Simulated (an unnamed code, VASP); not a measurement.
## One calculation of Ti2C, two programs

```
CELL_PARAMETERS angstrom
1.57092 0.90697 4.90818
-1.57092 0.90697 4.90818
0.00000 -1.81394 4.90818
ATOMIC_POSITIONS crystal
Ti 0.75450 0.75450 0.75450
Ti 0.24550 0.24550 0.24550
C 0.50000 0.50000 0.50000
```

Alike in both runs: task single point; functional PBEsol; k mesh 10 × 10 × 10; occupations fermi-dirac, width 0.05 eV; no spin polarisation.

|  | VASP | unnamed code |
| --- | --- | --- |
| version | VASP 6.6.1 | unnamed code |
| potentials or method | VASP PAW PBE potentials, release 64 (Ti_sv, C) | unnamed-code PAW |
| plane-wave cutoff (eV) | 520 | 420 |
| valence electrons in the cell | 28 | 28 |

```tsv
	VASP	unnamed code	unnamed code less VASP
gap on the k mesh at the Fermi level (eV)	none	none	-
pressure (GPa)	-13.6	-13.8	-0.18
traceless stress, the component that is largest in VASP (GPa)	0.67	0.69	+0.020
rms of the force components (eV/Å)	0.344	0.355	+0.0113
```

VASP's potentials were made for PBE, not for PBEsol. Atom by atom the forces differ by 0.011 eV/Å (rms over components). A gap of «none» marks a metal or a gap that the smearing closes. With one functional, cell and mesh, what is left measures potentials, basis and numerics.

How long it took:

|  | VASP | unnamed code |
| --- | --- | --- |
| wall time | not given | 4.4 s |
| run on | 1 core | 1 thread |
| processor | Intel Xeon Platinum 8488C (Sapphire Rapids) | Intel Xeon at 2.3 GHz |
| launch command | `mpirun -np 1 vasp_std > vasp.out` | `dft run input.yaml --threads 1 --pin off --max-ram 3584MiB --backend cpu --events-out ev --progress --plain --runs-dir out` |

Each run was timed once on a host shared with other jobs, which can slow it. A time includes anything else that the run computed. The unnamed code was a development build.
